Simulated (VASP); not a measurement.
# HfTa (Cmcm) in VASP: a series of runs

HfTa is run at these levels: PBE; tasks: relaxation of cell and atoms, single point.

All numbers are computed with VASP 6.6.1; they aren't measurements. Logs are shortened: lines on timing, memory, paths and dates and some standing lists are left out, and cuts for length are marked.

### 1 The cell of the first run

It takes space group Cmcm (No. 63, orthorhombic). The conventional cell has a = 5.095 Å, b = 10.594 Å, c = 3.087 Å, α = 90.00°, β = 90.00°, γ = 90.00°. Within 3.8 Å of Hf (site symmetry m2m) lie 7 Ta at 2.85 to 3.53 Å and 4 Hf at 3.02 to 3.09 Å. Ta (site symmetry m2m) has 4 Ta at 2.76 to 3.09 Å and 7 Hf at 2.85 to 3.53 Å within 3.6 Å.

### 2 Relaxation of cell and atoms, PBE

INCAR reads:

```
SYSTEM = HfTa
PREC = Accurate ; ENCUT = 600
EDIFF = 1E-6 ; ISMEAR = 0
SIGMA = 0.1 ; LREAL = .FALSE.
LASPH = .TRUE. ; NELM = 100
ALGO = Fast ; ISIF = 3
LWAVE = .FALSE. ; LCHARG = .FALSE.
GGA = PE ; IBRION = 2
NSW = 90 ; EDIFFG = -0.04
```

KPOINTS reads:

```
regular mesh
0
G
  4 4 6
  0 0 0
```

POSCAR reads:

```
HfTa
1.0
    2.5475320282     -5.2970885597      0.0000000000
    2.5475320282      5.2970885597      0.0000000000
    0.0000000000      0.0000000000      3.0866641356
Hf Ta
2 2
Direct
    0.6225819309      0.3774180691      0.7500000000
    0.3774180691      0.6225819309      0.2500000000
    0.8918873765      0.1081126235      0.7500000000
    0.1081126235      0.8918873765      0.2500000000
```

Potentials or basis: VASP PAW PBE potentials, release 64 (Hf_pv, Ta_pv).

Run with:

```
> cat potpaw_PBE.64/Hf_pv/POTCAR potpaw_PBE.64/Ta_pv/POTCAR > POTCAR
> mpirun -np 1 vasp_std > vasp.out
```

OUTCAR:

```text
SYSTEM = HfTa
   PREC = Accurate
   ENCUT = 600
   EDIFF = 1E-6
   ISMEAR = 0
   LREAL = .FALSE.
   LASPH = .TRUE.
   NELM = 100
   ISIF = 3
   GGA = PE
   IBRION = 2
   NSW = 90
   EDIFFG = -0.04

 ion  position               nearest neighbor table
   1  0.623  0.377  0.750-   3 2.85   4 2.98   4 2.98   4 2.98   4 2.98   2 3.02   2 3.02   3 3.53
                             3 3.53
   2  0.377  0.623  0.250-   4 2.85   3 2.98   3 2.98   3 2.98   3 2.98   1 3.02   1 3.02   4 3.53
                             4 3.53
   3  0.892  0.108  0.750-   4 2.76   4 2.76   1 2.85   2 2.98   2 2.98   2 2.98   2 2.98   1 3.53
                             1 3.53
   4  0.108  0.892  0.250-   3 2.76   3 2.76   2 2.85   1 2.98   1 2.98   1 2.98   1 2.98   2 3.53
                             2 3.53

  LATTYP: Found a base centered orthorhombic cell.
 ALAT       =     5.0950640564
 B/A-ratio  =     2.0793020465
 C/A-ratio  =     0.6058145887

  Lattice vectors:

 A1 = (   2.5475320282,  -5.2970885597,   0.0000000000)
 A2 = (   2.5475320282,   5.2970885597,   0.0000000000)
 A3 = (   0.0000000000,   0.0000000000,   3.0866641356)

Analysis of symmetry for initial positions (statically):
=====================================================================
 Subroutine PRICEL returns:
 Original cell was already a primitive cell.

 Routine SETGRP: Setting up the symmetry group for a
 base centered orthorhombic supercell.

 Subroutine GETGRP returns: Found  8 space group operations
 (whereof  4 operations were pure point group operations)
 out of a pool of  8 trial point group operations.

The static configuration has the point symmetry C_2h.
 The point group associated with its full space group is D_2h.

Analysis of symmetry for dynamics (positions and initial velocities):
=====================================================================
 Subroutine PRICEL returns:
 Original cell was already a primitive cell.

 Routine SETGRP: Setting up the symmetry group for a
 base centered orthorhombic supercell.

 Subroutine GETGRP returns: Found  8 space group operations
 (whereof  4 operations were pure point group operations)
 out of a pool of  8 trial point group operations.

The dynamic configuration has the point symmetry C_2h.
 The point group associated with its full space group is D_2h.

 Subroutine INISYM returns: Found  8 space group operations
 (whereof  4 operations are pure point group operations),
 and found     1 'primitive' translations

----------------------------------------------------------------------------------------

                                     Primitive cell

  volume of cell :      83.3060

  direct lattice vectors                    reciprocal lattice vectors
     2.547532028 -5.297088560  0.000000000     0.196268386 -0.094391475  0.000000000
     2.547532028  5.297088560  0.000000000     0.196268386  0.094391475  0.000000000
     0.000000000  0.000000000  3.086664136     0.000000000  0.000000000  0.323974348

  length of vectors
     5.877845408  5.877845408  3.086664136     0.217786661  0.217786661  0.323974348

  position of ions in fractional coordinates (direct lattice)
     0.622581931  0.377418069  0.750000000
     0.377418069  0.622581931  0.250000000
     0.891887377  0.108112623  0.750000000
     0.108112623  0.891887377  0.250000000

  ion indices of the primitive-cell ions
   primitive index   ion index
                 1           1
                 2           2
                 3           3
                 4           4

----------------------------------------------------------------------------------------

 KPOINTS: regular mesh

Automatic generation of k-mesh.
 Grid dimensions read from file:
 generate k-points for:    4    4    6

 Generating k-lattice:

  Cartesian coordinates                     Fractional coordinates (reciprocal lattice)
     0.049067097 -0.023597869  0.000000000     0.250000000  0.000000000  0.000000000
     0.049067097  0.023597869  0.000000000     0.000000000  0.250000000  0.000000000
     0.000000000  0.000000000  0.053995725     0.000000000  0.000000000  0.166666667

  Length of vectors
     0.054446665  0.054446665  0.053995725

  Shift w.r.t. Gamma in fractional coordinates (k-lattice)
     0.000000000  0.000000000  0.000000000

 Subroutine IBZKPT returns following result:
 ===========================================

 Found     28 irreducible k-points:

 Following reciprocal coordinates:
            Coordinates               Weight
  0.000000  0.000000  0.000000      1.000000
  0.250000  0.000000  0.000000      4.000000
  0.500000  0.000000  0.000000      2.000000
  0.250000  0.250000  0.000000      2.000000
  0.500000  0.250000  0.000000      4.000000
 -0.250000  0.250000  0.000000      2.000000
[... 16 lines left out ...]
  0.250000  0.000000  0.500000      4.000000
  0.500000  0.000000  0.500000      2.000000
 [... further k-points ...]
   k-points           NKPTS =     28   k-points in BZ     NKDIM =     28   number of bands    NBANDS=     25
   number of dos      NEDOS =    301   number of ions     NIONS =      4
   total plane-waves  NPLWV =  64512
   dimension x,y,z NGX =    48 NGY =   48 NGZ =   28
   dimension x,y,z NGXF=    96 NGYF=   96 NGZF=   56
   ions per type =               2   2
   NGX,Y,Z   is equivalent  to a cutoff of  13.58, 13.58, 15.08 a.u.
   NGXF,Y,Z  is equivalent  to a cutoff of  27.15, 27.15, 30.16 a.u.
 SYSTEM =  HfTa
   PREC   = accura    normal or accurate (medium, high low for compatibility)
   ISTART =      0    job   : 0-new  1-cont  2-samecut
   ICHARG =      2    charge: 1-file 2-atom 10-const
   ISPIN  =      1    spin polarized calculation?
   LNONCOLLINEAR =      F non collinear calculations
   LSORBIT =      F    spin-orbit coupling
   LASPH  =      T    aspherical Exc in radial PAW
   ENCUT  =  600.0 eV  44.10 Ry    6.64 a.u.  11.74 11.74  6.16*2*pi/ulx,y,z
   NELM   =    100;   NELMIN=  2; NELMDL= -5     # of ELM steps
   EDIFF  = 0.1E-05   stopping-criterion for ELM
   LREAL  =      F    real-space projection
   EDIFFG = -.4E-01   stopping-criterion for IOM
   NSW    =     90    number of steps for IOM
   IBRION =      2    ionic relax: 0-MD 1-quasi-New 2-CG
   NFREE  =      1    steps in history (QN), initial steepest desc. (CG)
   ISIF   =      3    stress and relaxation
   ISYM   =      2    0-nonsym 1-usesym 2-fastsym
   POTIM  = 0.5000    time-step for ionic-motion
   TEBEG  =    0.0;   TEEND  =   0.0 temperature during run
   PSTRESS=    0.0 pullay stress
   NELECT =      42.0000    total number of electrons
   NUPDOWN=      -1.0000    fix difference up-down
   EMIN   =  10.00;   EMAX   =-10.00  energy-range for DOS
   EFERMI =   0.00;   METHOD = LEGACY
   ISMEAR =     0;   SIGMA  =   0.10  broadening in eV -4-tet -1-fermi 0-gaus
   EFERMI_NEDOS =   21; number of points for ismear=-14 and -15
   IALGO  =     68    algorithm
   IMIX   =      4    mixing-type and parameters
     AMIX     =   0.40;   BMIX     =  1.00
     AMIX_MAG =   1.60;   BMIX_MAG =  1.00
  volume/ion in A,a.u.               =      20.83       140.54
  Fermi-wavevector in a.u.,A,eV,Ry     =   1.302964  2.462245 23.098827  1.697716
  Thomas-Fermi vector in A             =   2.433998
   LORBIT       =      0    0 simple, 1 ext, 2 COOP (PROOUT), +10 PAW based schemes
   GGA     = PE    functional components
   LHFCALC =     F    Hartree Fock is set to
   AEXX    =    0.0000 exact exchange contribution
   IVDW    =     0    specifies the selected vdW correction
   LEPSILON=     F    determine dielectric tensor
   LRPA    =     F    only Hartree local field effects (RPA)
 conjugate gradient relaxation of ions
 non-spin polarized calculation
 RMM-DIIS sequential band-by-band and
 Gauss-broadening in eV      SIGMA  =   0.10
  energy-cutoff  :      600.00
  volume of cell :       83.31
 maximum number of plane-waves:      2796
 NGX is ok and might be reduce to    48

--------------------------------------- Ionic step        1  -------------------------------------------

 number of electron      42.0000002 magnetization

 Free energy of the ion-electron system (eV)
  ---------------------------------------------------
  ext. energy  EPLUGINS =         0.00000000
  ---------------------------------------------------
  free energy    TOTEN  =       -42.09009079 eV

  energy without entropy =      -42.05958137  energy(sigma->0) =      -42.07483608

------------------------ aborting loop because EDIFF is reached ----------------------------------------

  FORCE on cell =-STRESS in cart. coord.  units (eV):
  Direction    XX          YY          ZZ          XY          YZ          ZX
  --------------------------------------------------------------------------------------
  -------------------------------------------------------------------------------------
  Total        0.1236651     -0.3653840      0.6020477      0.0000000      0.0000000      0.0000000
  in kB        2.3783820     -7.0272245     11.5788446      0.0000000      0.0000000      0.0000000
  external PRESSURE =       2.3100007 kB  Pullay stress =       0.0000000 kB
[... 95 lines left out ...]
  FREE ENERGIE OF THE ION-ELECTRON SYSTEM (eV)
  ---------------------------------------------------
  free  energy   TOTEN  =       -42.0999312267 eV

  energy  without entropy=      -42.0731152790  energy(sigma->0) =      -42.08652325

[... ionic steps 4 to 9 ...]

--------------------------------------- Ionic step       10  -------------------------------------------

 number of electron      41.9999997 magnetization

------------------------ aborting loop because EDIFF is reached ----------------------------------------
[... 71 lines left out ...]
--------------------------------------- Ionic step       12  -------------------------------------------

 number of electron      41.9999997 magnetization

 Free energy of the ion-electron system (eV)
  ---------------------------------------------------
  ext. energy  EPLUGINS =         0.00000000
  ---------------------------------------------------
  free energy    TOTEN  =       -42.10559054 eV

  energy without entropy =      -42.08042023  energy(sigma->0) =      -42.09300539

 E-fermi :   4.8366     XC(G=0): -11.6681

 val. band max:        4.8348938714   @ k =   0.2500   0.0000   0.0000
 cond. band min:       4.8376372289   @ k =   0.5000   0.0000   0.1667
 fundamental gap:      0.0027433575
 Fermi energy:         4.8365698645

 k-point     1 :       0.0000    0.0000    0.0000
  band No.  band energies     occupation
      1     -29.7076      2.00000
      2     -29.2433      2.00000
      3     -29.2268      2.00000
      4     -29.0960      2.00000
      5     -28.9060      2.00000
      6     -28.8825      2.00000
[... 661 lines left out ...]
     24       6.3454      0.00000
     25       7.2269      0.00000

 [... further k-points ...]

------------------------ aborting loop because EDIFF is reached ----------------------------------------

  FORCE on cell =-STRESS in cart. coord.  units (eV):
  Direction    XX          YY          ZZ          XY          YZ          ZX
  --------------------------------------------------------------------------------------
  -------------------------------------------------------------------------------------
  Total        0.0426283     -0.0873785      0.0557264      0.0000000      0.0000000      0.0000000
  in kB        0.8150473     -1.6706647      1.0654805      0.0000000      0.0000000      0.0000000
  external PRESSURE =       0.0699544 kB  Pullay stress =       0.0000000 kB
[... 19 lines left out ...]
  FREE ENERGIE OF THE ION-ELECTRON SYSTEM (eV)
  ---------------------------------------------------
  free  energy   TOTEN  =       -42.1055905437 eV

  energy  without entropy=      -42.0804202286  energy(sigma->0) =      -42.09300539

 reached required accuracy - stopping structural energy minimisation
```

Run time: 30 min. Hardware: 1 thread of AMD EPYC 7R13, shared host; peak memory 0.25 GiB.

What came out:

* Free energy: -42.1056 eV
* Relaxed volume: 20.95 Å³/atom
* Relaxed cell: a = 5.809 Å, b = 5.809 Å, c = 3.165 Å, α = 90.00°, β = 90.00°, γ = 128.34°
* Space group after relaxing (to 0.1 Å): Cmcm (No. 63)
* Energy gained by relaxing: 3.9 meV/atom
* Ionic steps: 12
* Pressure after relaxing: 0.0 GPa
* Largest force after relaxing: 0.031 eV/Å
* Band gap on the k mesh: zero (bands 21 and 22 overlap by 1.21 eV)

Forces in eV/Å, atoms in the order of the input:
```
Hf   0.000  0.031  0.000
Hf   0.000 -0.031  0.000
Ta   0.000  0.018  0.000
Ta   0.000 -0.018  0.000
```

The path:
```
step  energy change (eV)  largest force (eV/Å)  pressure (GPa)  volume (Å³)
   1              0.0000                0.2074            0.23        83.31
   2             -0.0076                0.1506           -0.20        83.67
   3             -0.0098                0.1320           -0.77        84.15
   4             -0.0131                0.1024           -0.01        83.78
   5             -0.0134                0.0885            0.22        83.67
   6             -0.0150                0.0588            0.01        83.79
   7             -0.0152                0.0464           -0.04        83.83
   8             -0.0150                0.0227           -0.18        83.93
   9             -0.0153                0.0407           -0.10        83.86
  10             -0.0153                0.0430           -0.08        83.85
  11             -0.0153                0.0416           -0.08        83.86
  12             -0.0155                0.0311            0.01        83.80
```

Final structure:
```
CELL_PARAMETERS angstrom
2.53141 -5.22894 0.00000
2.53141 5.22894 0.00000
0.00000 0.00000 3.16534
ATOMIC_POSITIONS crystal
Hf 0.62255 0.37745 0.75000
Hf 0.37745 0.62255 0.25000
Ta 0.89524 0.10476 0.75000
Ta 0.10476 0.89524 0.25000
```

Caveat: spin-orbit coupling is left out, which moves the levels of the heavy elements.

### 3 Single point, PBE

This run uses another cell than the first one, of 20.96 Å³/atom.

INCAR reads:

```
PREC = Accurate
ENCUT = 520
EDIFF = 1E-6
ISMEAR = 0
SIGMA = 0.1
LREAL = F
LASPH = T
NELM = 60
ALGO = Fast
ISIF = 2
LWAVE = F
LCHARG = F
GGA = PE
NBANDS = 29
```

KPOINTS reads:

```
regular mesh
0
Gamma
  10 10 14
```

POSCAR reads:

```
HfTa
1.0
    2.5609135358     -5.2627491434      0.0000000000
    2.5609135358      5.2627491434      0.0000000000
    0.0000000000      0.0000000000      3.1104553523
Hf Ta
2 2
Direct
    0.6223353422      0.3776646578      0.2500000000
    0.3776646578      0.6223353422      0.7500000000
    0.8929826534      0.1070173466      0.2500000000
    0.1070173466      0.8929826534      0.7500000000
```

Potentials or basis: VASP PAW PBE potentials, release 64 (Hf_pv, Ta_pv).

Run with:

```
> cat potpaw_PBE.64/Hf_pv/POTCAR potpaw_PBE.64/Ta_pv/POTCAR > POTCAR
> mpirun -np 1 vasp_std > vasp.out
```

OUTCAR:

```text
PREC = Accurate
   ENCUT = 520
   EDIFF = 1E-6
   ISMEAR = 0
   LREAL = F
   LASPH = T
   NELM = 60
   ISIF = 2
   GGA = PE

 ion  position               nearest neighbor table
   1  0.622  0.378  0.250-   3 2.85   4 3.00   4 3.00   4 3.00   4 3.00   2 3.01   2 3.01   3 3.52
                             3 3.52
   2  0.378  0.622  0.750-   4 2.85   3 3.00   3 3.00   3 3.00   3 3.00   1 3.01   1 3.01   4 3.52
                             4 3.52
   3  0.893  0.107  0.250-   4 2.74   4 2.74   1 2.85   2 3.00   2 3.00   2 3.00   2 3.00   1 3.52
                             1 3.52
   4  0.107  0.893  0.750-   3 2.74   3 2.74   2 2.85   1 3.00   1 3.00   1 3.00   1 3.00   2 3.52
                             2 3.52

  LATTYP: Found a base centered orthorhombic cell.
 ALAT       =     5.1218270716
 B/A-ratio  =     2.0550280475
 C/A-ratio  =     0.6072940981

  Lattice vectors:

 A1 = (   2.5609135358,  -5.2627491434,   0.0000000000)
 A2 = (   2.5609135358,   5.2627491434,   0.0000000000)
 A3 = (   0.0000000000,   0.0000000000,   3.1104553523)

Analysis of symmetry for initial positions (statically):
[... 181 lines left out ...]
 E-fermi :   4.8856     XC(G=0): -11.6706

 val. band max:        4.8854186154   @ k =   0.4000   0.2000   0.3571
 cond. band min:       4.8865230770   @ k =  -0.3000   0.3000   0.3571
 fundamental gap:      0.0011044616
 Fermi energy:         4.8855988179

 k-point     1 :       0.0000    0.0000    0.0000
  band No.  band energies     occupation
      1     -29.7355      2.00000
      2     -29.3122      2.00000
      3     -29.2336      2.00000
      4     -29.1850      2.00000
      5     -28.9902      2.00000
      6     -28.9499      2.00000
[... 757 lines left out ...]
     28       7.5076      0.00000
     29       8.2714      0.00000

 [... further k-points ...]

------------------------ aborting loop because EDIFF is reached ----------------------------------------

  FORCE on cell =-STRESS in cart. coord.  units (eV):
  Direction    XX          YY          ZZ          XY          YZ          ZX
  --------------------------------------------------------------------------------------
  -------------------------------------------------------------------------------------
  Total       -0.1396478     -0.1036015     -0.1202794      0.0000000      0.0000000      0.0000000
  in kB       -2.6685983     -1.9797708     -2.2984769      0.0000000      0.0000000      0.0000000
  external PRESSURE =      -2.3156153 kB  Pullay stress =       0.0000000 kB

 VOLUME and BASIS-vectors are now :
 -----------------------------------------------------------------------------
  energy-cutoff  :      520.00
  volume of cell :       83.84
      direct lattice vectors                 reciprocal lattice vectors
     2.560913536 -5.262749143  0.000000000     0.195242828 -0.095007379  0.000000000
     2.560913536  5.262749143  0.000000000     0.195242828  0.095007379  0.000000000
     0.000000000  0.000000000  3.110455352     0.000000000  0.000000000  0.321496336

 POSITION                                       TOTAL-FORCE (eV/Angst)
 -----------------------------------------------------------------------------------
      2.56091     -1.28764      0.77761         0.000000      0.016897      0.000000
      2.56091      1.28764      2.33284         0.000000     -0.016897      0.000000
      2.56091     -4.13634      0.77761         0.000000     -0.000633     -0.000000
      2.56091      4.13634      2.33284         0.000000      0.000633      0.000000
 -----------------------------------------------------------------------------------
    total drift:                                0.000000      0.000000     -0.000000

  FREE ENERGIE OF THE ION-ELECTRON SYSTEM (eV)
  ---------------------------------------------------
  free  energy   TOTEN  =       -42.0993014635 eV

  energy  without entropy=      -42.0786770545  energy(sigma->0) =      -42.08898926
```

stdout:

```text
POSCAR found type information on POSCAR HfTa
 POSCAR found :  2 types and       4 ions
 scaLAPACK will be used
 LDA part: xc-table for (Slater+PW92), standard interpolation
 POSCAR, INCAR and KPOINTS ok, starting setup
 FFT: planning ... GRIDC
 FFT: planning ... GRID_SOFT
 FFT: planning ... GRID
 WAVECAR not read
 entering main loop
```

Run time: 34 min. Hardware: 1 thread of AMD EPYC 7R13, shared host; peak memory 0.6 GiB.

What came out:

| Item | Value |
| --- | --- |
| Free energy | -42.0993 eV |
| Pressure | -0.2 GPa |
| Largest force | 0.017 eV/Å |
| Band gap on the k mesh | zero (bands 21 and 22 overlap by 1.31 eV) |

Forces in eV/Å, atoms in the order of the input:
```
Hf   0.000  0.017  0.000
Hf   0.000 -0.017  0.000
Ta   0.000 -0.001  0.000
Ta   0.000  0.001  0.000
```

Caveat: spin-orbit coupling is left out, which moves the levels of the heavy elements.
